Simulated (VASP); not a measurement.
# LiSe in VASP: relaxation of the atoms with PBE+D3(BJ)

Aim: the relaxation of the atoms of LiSe with PBE+D3(BJ).

All numbers are computed with VASP 6.6.1; they aren't measurements. Logs are shortened: lines on timing, memory, paths and dates and some standing lists are left out, and cuts for length are marked.

## (1) The cell of the first run

The cell holds a slab with vacuum, 4 atoms: a = 3.479 Å, b = 3.313 Å, c = 31.265 Å, α = 90.00°, β = 90.00°, γ = 90.00°.

## (2) Relaxation of the atoms, PBE+D3(BJ) (strain along x +0.050)

File INCAR:

```
PREC = Accurate ; ENCUT = 520
EDIFF = 1E-6 ; ISMEAR = 0
SIGMA = 0.1 ; LREAL = False
LASPH = True ; NELM = 100
ALGO = Normal ; ISIF = 2
LWAVE = False ; LCHARG = False
LDIPOL = True ; IDIPOL = 3
DIPOL = 0.5 0.5 0.480 ; GGA = PE
IVDW = 12 ; IBRION = 2
NSW = 60 ; EDIFFG = -0.01
```

File KPOINTS:

```
regular mesh
0
Gamma
  12 12 1
```

File POSCAR:

```
LiSe
1.0
    3.4791539241      0.0000000000      0.0000000000
    0.0000000000      3.3134799277      0.0000000000
    0.0000000000      0.0000000000     31.2651311560
Li Se
2 2
Direct
    0.0000000000      0.0000000000      0.4797676979
    0.5000000000      0.5000000000      0.4797676979
    0.0000000000      0.5000000000      0.5394598444
    0.5000000000      0.0000000000      0.4200755514
```

Potentials or basis: VASP PAW PBE potentials, release 64 (Li_sv, Se).

The run is started by

```bash
$ cat potpaw_PBE.64/Li_sv/POTCAR potpaw_PBE.64/Se/POTCAR > POTCAR
$ mpirun -np 1 vasp_std > vasp.out
```

OUTCAR:

```text
PREC = Accurate
   ENCUT = 520
   EDIFF = 1E-6
   ISMEAR = 0
   LREAL = False
   LASPH = True
   NELM = 100
   ISIF = 2
   GGA = PE
   IVDW = 12
   IBRION = 2
   NSW = 60
   EDIFFG = -0.01
 IVDW          = 12

 ion  position               nearest neighbor table
   1  0.000  0.000  0.480-   2 2.40   2 2.40   2 2.40   2 2.40   3 2.50   3 2.50   4 2.55   4 2.55

   2  0.500  0.500  0.480-   1 2.40   1 2.40   1 2.40   1 2.40   4 2.50   4 2.50   3 2.55   3 2.55

   3  0.000  0.500  0.539-   1 2.50   1 2.50   2 2.55   2 2.55
   4  0.500  0.000  0.420-   2 2.50   2 2.50   1 2.55   1 2.55

  LATTYP: Found a simple orthorhombic cell.
 ALAT       =     3.3134799277
 B/A-ratio  =     1.0500000000
 C/A-ratio  =     9.4357388118

  Lattice vectors:

 A1 = (   0.0000000000,  -3.3134799277,   0.0000000000)
 A2 = (   3.4791539241,   0.0000000000,   0.0000000000)
 A3 = (   0.0000000000,   0.0000000000,  31.2651311560)

Analysis of symmetry for initial positions (statically):
=====================================================================
 Subroutine PRICEL returns:
 Original cell was already a primitive cell.

 Routine SETGRP: Setting up the symmetry group for a
 simple orthorhombic supercell.

 Subroutine GETGRP returns: Found  8 space group operations
 (whereof  4 operations were pure point group operations)
 out of a pool of  8 trial point group operations.

The static configuration has the point symmetry C_2v.
 The point group associated with its full space group is D_2h.

Analysis of symmetry for dynamics (positions and initial velocities):
=====================================================================
 Subroutine PRICEL returns:
 Original cell was already a primitive cell.

 Routine SETGRP: Setting up the symmetry group for a
 simple orthorhombic supercell.

 Subroutine GETGRP returns: Found  8 space group operations
 (whereof  4 operations were pure point group operations)
 out of a pool of  8 trial point group operations.

The dynamic configuration has the point symmetry C_2v.
 The point group associated with its full space group is D_2h.

 Subroutine INISYM returns: Found  8 space group operations
 (whereof  4 operations are pure point group operations),
 and found     1 'primitive' translations

----------------------------------------------------------------------------------------

                                     Primitive cell

  volume of cell :     360.4278

  direct lattice vectors                    reciprocal lattice vectors
     3.479153924  0.000000000  0.000000000     0.287426202  0.000000000  0.000000000
     0.000000000  3.313479928  0.000000000     0.000000000  0.301797513  0.000000000
[... 122 lines left out ...]
 Gauss-broadening in eV      SIGMA  =   0.10
  energy-cutoff  :      520.00
  volume of cell :      360.43
 maximum number of plane-waves:      9769
 NGX is ok and might be reduce to    28
   NGX = 13   NGY = 13   NGZ =117

--------------------------------------- Ionic step        1  -------------------------------------------

 number of electron      18.0000003 magnetization

 Free energy of the ion-electron system (eV)
  ---------------------------------------------------
  ext. energy  EPLUGINS =         0.00000000
  ---------------------------------------------------
  free energy    TOTEN  =       -12.46760453 eV

  energy without entropy =      -12.45669796  energy(sigma->0) =      -12.46215124

------------------------ aborting loop because EDIFF is reached ----------------------------------------

 Edisp (eV)   -0.87628

 E8    (eV) :    -0.3847
[... 153 lines left out ...]
  FREE ENERGIE OF THE ION-ELECTRON SYSTEM (eV)
  ---------------------------------------------------
  free  energy   TOTEN  =       -13.3551824406 eV

  energy  without entropy=      -13.3451493451  energy(sigma->0) =      -13.35016589

 dipolmoment           0.000000      0.000000     -0.000004 electrons x Angstroem

--------------------------------------- Ionic step        5  -------------------------------------------

 number of electron      18.0000003 magnetization

------------------------ aborting loop because EDIFF is reached ----------------------------------------
[... 163 lines left out ...]
--------------------------------------- Ionic step        9  -------------------------------------------

 number of electron      18.0000002 magnetization

 dipolmoment           0.000000      0.000000      0.000002 electrons x Angstroem

 Free energy of the ion-electron system (eV)
  ---------------------------------------------------
  ext. energy  EPLUGINS =         0.00000000
  ---------------------------------------------------
  free energy    TOTEN  =       -12.48257774 eV

  energy without entropy =      -12.47223970  energy(sigma->0) =      -12.47740872

 E-fermi :  -4.4948     XC(G=0):  -2.2324

 val. band max:       -4.5066417678   @ k =   0.0000   0.0833   0.0000
 cond. band min:      -4.4738860068   @ k =   0.3333   0.1667   0.0000
 fundamental gap:      0.0327557610
 Fermi energy:        -4.4948092325

 k-point     1 :       0.0000    0.0000    0.0000
  band No.  band energies     occupation
      1     -49.6991      2.00000
      2     -49.5522      2.00000
      3     -16.9361      2.00000
      4     -16.8379      2.00000
      5      -7.3030      2.00000
      6      -6.1981      2.00000
      7      -4.5565      1.61668
      8      -3.9426      0.00000
      9      -3.8344      0.00000
     10      -3.3110      0.00000
     11       0.0998      0.00000
     12       0.7570      0.00000
     13       1.3429      0.00000
[... 354 lines left out ...]
  band No.  band energies     occupation
      1     -49.6689      2.00000
      2     -49.5789      2.00000
      3     -16.4225      2.00000
      4     -16.3405      2.00000
      5      -6.8700      2.00000
      6      -6.3822      2.00000
      7      -5.8023      2.00000
      8      -5.7701      2.00000
      9      -5.1720      2.00000
     10      -4.8439      2.00000
     11       0.4767      0.00000
     12       0.9310      0.00000
     13       2.5259      0.00000

 [... further k-points ...]

------------------------ aborting loop because EDIFF is reached ----------------------------------------

 vacuum level on the upper side and lower side of the slab       (xc-potential included)        -0.019        -0.019

 Edisp (eV)   -0.87963

 E8    (eV) :    -0.3863

  FORCE on cell =-STRESS in cart. coord.  units (eV):
  Direction    XX          YY          ZZ          XY          YZ          ZX
  --------------------------------------------------------------------------------------
  -------------------------------------------------------------------------------------
  Total       0.47806    -2.00155    -0.04178     0.00000     0.00000     0.00000
  in kB       2.12509    -8.89731    -0.18571     0.00000     0.00000     0.00000
  external pressure =       -2.32 kB  Pullay stress =        0.00 kB
[... 19 lines left out ...]
  FREE ENERGIE OF THE ION-ELECTRON SYSTEM (eV)
  ---------------------------------------------------
  free  energy   TOTEN  =       -13.3622043557 eV

  energy  without entropy=      -13.3518663196  energy(sigma->0) =      -13.35703534

 reached required accuracy - stopping structural energy minimisation

 vacuum level on the upper side and lower side of the slab         1.691         1.691
```

OSZICAR:

```text
N       E                     dE             d eps       ncg     rms          rms(c)
DAV:   1     0.132932777094E+03    0.13293E+03   -0.68591E+03  1330   0.101E+03
DAV:   2     0.964606897917E+01   -0.12329E+03   -0.11643E+03  2063   0.189E+02
[... 76 lines left out ...]
   8 F= -.13362163E+02 E0= -.13357013E+02  d E =-.113714E-02
       N       E                     dE             d eps       ncg     rms          rms(c)
DAV:   1    -0.124824917478E+02    0.49960E-03   -0.40501E-02  1274   0.194E+00    0.322E-02
DAV:   2    -0.124825770343E+02   -0.85287E-04   -0.96017E-04  1658   0.239E-01    0.978E-03
DAV:   3    -0.124825775188E+02   -0.48445E-06   -0.34807E-05  2057   0.423E-02    0.834E-03
DAV:   4    -0.124825777398E+02   -0.22099E-06   -0.14937E-06  1392   0.866E-03
   9 F= -.13362204E+02 E0= -.13357035E+02  d E =-.117825E-02
```

CONTCAR:

```text
LiSe
   1.00000000000000
     3.4791539240999998    0.0000000000000000    0.0000000000000000
     0.0000000000000000    3.3134799277000000    0.0000000000000000
     0.0000000000000000    0.0000000000000000   31.2651311559999989
  Li              Se
     2     2
Direct
     0.0000000000000000    0.0000000000000000    0.4773193467472075
     0.5000000000000000    0.5000000000000000    0.4822160490527957
     0.0000000000000000    0.5000000000000000    0.5389334067893339
     0.5000000000000000    0.0000000000000000    0.4206019890106622

  0.00000000E+00  0.00000000E+00  0.00000000E+00
  0.00000000E+00  0.00000000E+00  0.00000000E+00
  0.00000000E+00  0.00000000E+00  0.00000000E+00
  0.00000000E+00  0.00000000E+00  0.00000000E+00
```

Wall time 16 min (1 thread of Intel Xeon Platinum 8488C (Sapphire Rapids), shared host); peak memory 0.62 GiB.

Results:

```yaml
Free_energy: -13.3622 eV
Energy_gained_by_relaxing: 4.6 meV/atom
Ionic_steps: 9
Band_gap_on_the_k_mesh: zero (band 9 reaches -3.05 eV, above the bottom of band 10 at -5.88 eV)
Dispersion_energy_per_atom: -0.220 eV
```

Forces on the atoms (eV/Å):
```
Li   0.000  0.000 -0.001
Li   0.000  0.000  0.001
Se   0.000  0.000 -0.002
Se   0.000  0.000  0.002
```

The path:
```csv
step,energy change (eV),largest force (eV/Å),pressure (GPa)
1,0.0000,0.2101,-0.30
2,-0.0047,0.1863,-0.28
3,-0.0145,0.1051,-0.23
4,-0.0113,0.1870,-0.09
5,-0.0171,0.0673,-0.18
6,-0.0171,0.0732,-0.18
7,-0.0181,0.0331,-0.21
8,-0.0183,0.0143,-0.24
9,-0.0183,0.0020,-0.23
```

Final structure:
```
Li Se
1.0
     3.47915    0.00000    0.00000
     0.00000    3.31348    0.00000
     0.00000    0.00000   31.26513
Li Se
2 2
Direct
  0.00000 0.00000 0.47732
  0.50000 0.50000 0.48222
  0.00000 0.50000 0.53893
  0.50000 0.00000 0.42060
```

Caveat: the cell differs from its parent crystal (strain along x +0.050); the cutoff is under 1.25 times the usual one of these potentials, so pressure, stress and relaxed cells hold a basis-set (Pulay) error.
